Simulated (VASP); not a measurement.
# BN (F-43m) in VASP: settings compared, part 2 of 2

VASP 6.6.1. The steps go on from the part before.

## Step 3: Single point, HF

Input file POSCAR:

```
BN
1.0
    0.0000000000      1.8048245570      1.8048245570
    1.8048245570      0.0000000000      1.8048245570
    1.8048245570      1.8048245570      0.0000000000
B N
1 1
Direct
    0.0000000000      0.0000000000      0.0000000000
    0.2500000000      0.2500000000      0.2500000000
```

Input file INCAR.step1:

```
SYSTEM = BN
PREC = Accurate ; ENCUT = 520
EDIFF = 1E-5 ; ISMEAR = 0
SIGMA = 0.01 ; LREAL = .FALSE.
LASPH = .TRUE. ; NELM = 60
ALGO = Normal ; ISIF = 2
LWAVE = .TRUE. ; LCHARG = .FALSE.
NBANDS = 11 ; GGA = PE
```

Input file INCAR.step2:

```
SYSTEM = BN
PREC = Accurate ; ENCUT = 520
EDIFF = 1E-6 ; ISMEAR = 0
SIGMA = 0.01 ; LREAL = .FALSE.
LASPH = .TRUE. ; NELM = 60
ALGO = Normal ; ISIF = 2
LWAVE = .FALSE. ; LCHARG = .FALSE.
GGA = PE ; LHFCALC = .TRUE.
AEXX = 1.0 ; ALDAC = 0.0
AGGAC = 0.0 ; PRECFOCK = Normal
NBANDS = 11 ; ISTART = 1
```

Input file KPOINTS:

```
Automatic mesh
0
G
  8 8 8
  0 0 0
```

Potentials or basis: VASP PAW PBE potentials, release 64 (B, N).

Started as:

```console
$ cat potpaw_PBE.64/B/POTCAR potpaw_PBE.64/N/POTCAR > POTCAR
$ cp INCAR.step1 INCAR
$ mpirun -np 1 vasp_std > vasp.out
$ cp INCAR.step2 INCAR
$ mpirun -np 1 vasp_std > vasp.out
```

OUTCAR:

```text
SYSTEM = BN
   PREC = Accurate
   ENCUT = 520
   EDIFF = 1E-6
   ISMEAR = 0
   LREAL = .FALSE.
   LASPH = .TRUE.
   NELM = 60
   ISIF = 2
   GGA = PE
   LHFCALC = .TRUE.
   AEXX = 1.0
   PRECFOCK = Normal
   ISTART = 1

 ion  position               nearest neighbor table
   1  0.000  0.000  0.000-   2 1.56   2 1.56   2 1.56   2 1.56
   2  0.250  0.250  0.250-   1 1.56   1 1.56   1 1.56   1 1.56

  LATTYP: Found a face centered cubic cell.
 ALAT       =     3.6096491140

  Lattice vectors:

 A1 = (   0.0000000000,   1.8048245570,   1.8048245570)
 A2 = (   1.8048245570,   0.0000000000,   1.8048245570)
 A3 = (   1.8048245570,   1.8048245570,   0.0000000000)

Analysis of symmetry for initial positions (statically):
=====================================================================
 Subroutine PRICEL returns:
 Original cell was already a primitive cell.

 Routine SETGRP: Setting up the symmetry group for a
 face centered cubic supercell.

 Subroutine GETGRP returns: Found 24 space group operations
 (whereof 24 operations were pure point group operations)
 out of a pool of 48 trial point group operations.

The static configuration has the point symmetry T_d .

Analysis of symmetry for dynamics (positions and initial velocities):
[... 172 lines left out ...]
 Fermi energy:         3.8550947183

 k-point     1 :       0.0000    0.0000    0.0000
  band No.  band energies     occupation
      1     -23.7670      2.00000
      2       3.6542      2.00000
      3       3.6542      2.00000
      4       3.6542      2.00000
      5      23.0956      0.00000
      6      23.0956      0.00000
      7      23.0956      0.00000
      8      25.1200      0.00000
      9      40.3670      0.00000
     10      43.1678      0.00000
     11      43.1678      0.00000
[... 309 lines left out ...]
 k-point    24 :      -0.3750    0.2500    0.1250
  band No.  band energies     occupation
      1     -17.5402      2.00000
      2      -9.0879      2.00000
      3      -2.7146      2.00000
      4      -0.7468      2.00000
      5      23.5927      0.00000
      6      25.8155      0.00000
      7      30.3172      0.00000
      8      32.0679      0.00000
      9      34.9832      0.00000
     10      42.6212      0.00000
     11      44.2343      0.00000

 [... further k-points ...]
[... 5 lines left out ...]
  --------------------------------------------------------------------------------------
  -------------------------------------------------------------------------------------
  Total       -0.2468302     -0.2468302     -0.2468302      0.0000000      0.0000000      0.0000000
  in kB      -33.6336456    -33.6336456    -33.6336456      0.0000000      0.0000000      0.0000000
  external PRESSURE =     -33.6336456 kB  Pullay stress =       0.0000000 kB

 VOLUME and BASIS-vectors are now :
 -----------------------------------------------------------------------------
  energy-cutoff  :      520.00
  volume of cell :       11.76
      direct lattice vectors                 reciprocal lattice vectors
     0.000000000  1.804824557  1.804824557    -0.277035238  0.277035238  0.277035238
     1.804824557  0.000000000  1.804824557     0.277035238 -0.277035238  0.277035238
     1.804824557  1.804824557  0.000000000     0.277035238  0.277035238 -0.277035238

 POSITION                                       TOTAL-FORCE (eV/Angst)
 -----------------------------------------------------------------------------------
      0.00000      0.00000      0.00000         0.000000      0.000000     -0.000000
      0.90241      0.90241      0.90241        -0.000000     -0.000000      0.000000
 -----------------------------------------------------------------------------------
    total drift:                                0.000000     -0.000000     -0.000000

  FREE ENERGIE OF THE ION-ELECTRON SYSTEM (eV)
  ---------------------------------------------------
  free  energy   TOTEN  =       -29.8918967379 eV

  energy  without entropy=      -29.8918967379  energy(sigma->0) =      -29.89189674
```

OSZICAR.step1:

```text
N       E                     dE             d eps       ncg     rms          rms(c)
DAV:   1     0.106633061019E+02    0.10663E+02   -0.48371E+03   662   0.716E+02
DAV:   2    -0.179065957622E+02   -0.28570E+02   -0.27475E+02   793   0.165E+02
DAV:   3    -0.184196814944E+02   -0.51309E+00   -0.51251E+00   764   0.187E+01
DAV:   4    -0.184202464232E+02   -0.56493E-03   -0.56492E-03   686   0.718E-01
DAV:   5    -0.184202469393E+02   -0.51614E-06   -0.51613E-06   734   0.212E-02    0.673E+00
DAV:   6    -0.175356953727E+02    0.88455E+00   -0.29296E+00   671   0.990E+00    0.329E+00
DAV:   7    -0.174622205744E+02    0.73475E-01   -0.10575E-01   707   0.268E+00    0.193E+00
DAV:   8    -0.174477662538E+02    0.14454E-01   -0.35770E-02   716   0.138E+00    0.195E-01
DAV:   9    -0.174479485626E+02   -0.18231E-03   -0.95724E-04   668   0.258E-01    0.837E-02
DAV:  10    -0.174480345963E+02   -0.86034E-04   -0.12075E-04   700   0.937E-02    0.151E-02
DAV:  11    -0.174480398200E+02   -0.52237E-05   -0.92073E-06   692   0.249E-02
   1 F= -.17448040E+02 E0= -.17448040E+02  d E =-.222297E-34
```

Run time: 32 min. Hardware: 1 thread of AMD EPYC 7R43 (Zen 3), shared host; peak memory 0.1 GiB.

What came out:

```yaml
Free_energy: -29.8919 eV
Pressure: -3.4 GPa
Band_gap_on_the_k_mesh: 13.75 eV (least direct gap 19.44 eV)
```

Levels at points of the mesh, in eV from the valence-band top:
| k point | band 2 | band 3 | band 4 | band 5 | band 6 | band 7 |
| --- | --- | --- | --- | --- | --- | --- |
| (0.00, 0.00, 0.00) | 0.00 | 0.00 | 0.00 | 19.44 | 19.44 | 19.44 |
| (0.50, 0.00, 0.00) | -14.07 | -2.53 | -2.53 | 20.77 | 21.60 | 21.60 |
| (0.50, 0.50, 0.00) | -12.04 | -6.38 | -6.38 | 13.75 | 19.09 | 31.66 |

Caveat: the cell stands under tension; the PAW data sets were made with another functional, which shifts forces and pressure a little.
